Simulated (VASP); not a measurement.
Crystal: InSe.

```xyz
6
Lattice="6.4538 0.0000 0.0000 -3.2269 5.5891 0.0000 0.0000 0.0000 5.2070" Properties=species:S:1:pos:R:3 pbc="T T T"
In    3.2269    0.0000    0.0000
In    1.6134    2.7946    0.0000
In   -1.6134    2.7946    0.0000
Se    0.0000    0.0000    0.0000
Se    0.0000    3.7261    2.6035
Se    3.2269    1.8630    2.6035
```

| Property | Result |
| --- | --- |
| Program | VASP 6.6.1 |
| Task | relaxation of cell and atoms |
| Functional | r2SCAN |
| Potentials or basis | VASP PAW PBE potentials, release 64 (In_d, Se) |
| Cutoff | 600 eV |
| k mesh | 3 × 3 × 4 |
| Occupations | gaussian, width 0.1 eV |
| Spin | no spin polarisation |

At the start: pressure -5.4 GPa; volume 31.30 Å³/atom.

Q: How do energy, volume and symmetry change on relaxing?

A: Over 9 steps the energy falls by 273.9 meV/atom and the volume is 27.26 Å³/atom (-12.9 %); space group P6/mmm (No. 191, to 0.1 Å) before and after.

Step by step:
| step | energy change (eV) | largest force (eV/Å) | pressure (GPa) | volume (Å³) |
| --- | --- | --- | --- | --- |
| 1 | 0.0000 | 0.0000 | -5.36 | 187.82 |
| 2 | -1.2058 | 0.0000 | -0.45 | 160.32 |
| 3 | -1.2955 | 0.0000 | 1.81 | 154.26 |
| 4 | -1.3022 | 0.0000 | 2.61 | 152.41 |
| 5 | -1.5783 | 0.0000 | 2.09 | 155.56 |
| 6 | -1.5973 | 0.0000 | 2.20 | 156.55 |
| 7 | -1.6344 | 0.0000 | -0.77 | 166.14 |
| 8 | -1.6420 | 0.0000 | 0.03 | 163.21 |
| 9 | -1.6436 | 0.0000 | 0.02 | 163.58 |

Final structure:
```
In Se
1.0
     6.65381    0.00000    0.00000
    -3.32691    5.76237    0.00000
     0.00000    0.00000    4.26641
In Se
3 3
Cartesian
  0.0000 5.7624 4.2664
  1.6635 2.8812 4.2664
  -1.6635 2.8812 4.2664
  0.0000 0.0000 4.2664
  0.0000 3.8416 2.1332
  3.3269 1.9208 2.1332
```

Caveat: the k points lie up to 0.37 Å⁻¹ apart in the final cell, too coarse for converged energies and pressures of a metal; a cell axis changed by over 15 % at a fixed basis, so the end point is rough; the PAW data sets were made with another functional, which shifts forces and pressure a little; an odd number of electrons without spin polarisation forces a metal; a magnetic or distorted state may lie lower.

Time and hardware: the r2SCAN cell relaxation behind this (6 atoms in its input) took 40 min (wall time) on one MPI rank of Intel Xeon Platinum 8488C (Sapphire Rapids). Launch command: `mpirun -np 1 vasp_std > vasp.out`. The host was shared, so the time is rough.
